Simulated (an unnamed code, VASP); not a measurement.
# RuS2 in VASP and in the unnamed code

```
Ru S
1.0
     3.43633    0.00000    0.00000
    -1.71816    2.97595    0.00000
     0.00000    0.00000    5.15935
Ru S
1 2
Direct
  0.00000 0.00000 0.00000
  0.33333 0.66667 0.25378
  0.68011 0.36022 0.74622
```

Alike in both runs: task single point; functional PBE; k mesh 12 × 12 × 8; occupations gaussian, width 0.05 eV; collinear spin.

|  | VASP | unnamed code |
| --- | --- | --- |
| version | VASP 6.6.1 | unnamed code |
| potentials or method | VASP PAW PBE potentials, release 64 (Ru_pv, S) | scalar-relativistic, plane waves, PAW |
| plane-wave cutoff (eV) | 500 | 420 |
| valence electrons in the cell | 26 | 28 |

The unnamed code gave:

| Property | Result |
| --- | --- |
| gap on the k mesh at the Fermi level (eV) | none |
| pressure (GPa) | 0.2 |
| traceless stress, the component that is largest in VASP (GPa) | 2.18 |
| rms of the force components (eV/Å) | 0.198 |
| net moment per atom (μB) | 0.27 |
| size of the moment on the site where the two differ most (μB) | 0.50 |

Question: Estimate VASP's values.

Answer: gap on the k mesh at the Fermi level (eV): none; pressure (GPa): 0.0; traceless stress, the component that is largest in VASP (GPa): 2.17; rms of the force components (eV/Å): 0.196; net moment per atom (μB): 0.27; size of the moment on the site where the two differ most (μB): 0.58.

Site moments also hang on the region over which each program counts them. Atom by atom the forces differ by 0.008 eV/Å (rms over components). A gap of «none» marks a metal or a gap that the smearing closes. With one functional, cell and mesh, what is left measures potentials, basis and numerics. VASP's potentials hold 26 valence electrons a cell and the unnamed code's 28, so a difference there can come from the potentials and not from the codes.

Cost of the runs:

- unnamed code: 36 s of wall time on 2 threads of an Arm Neoverse V2, started by `dft run input.yaml --threads 2 --pin off --max-ram 2662MiB --backend cpu --events-out ev --progress --plain --runs-dir out`.

Each time is that of a single run on a shared host, so it is rough. A time includes anything else that the run computed. The unnamed code was a development build. These times show the scale of the cost.
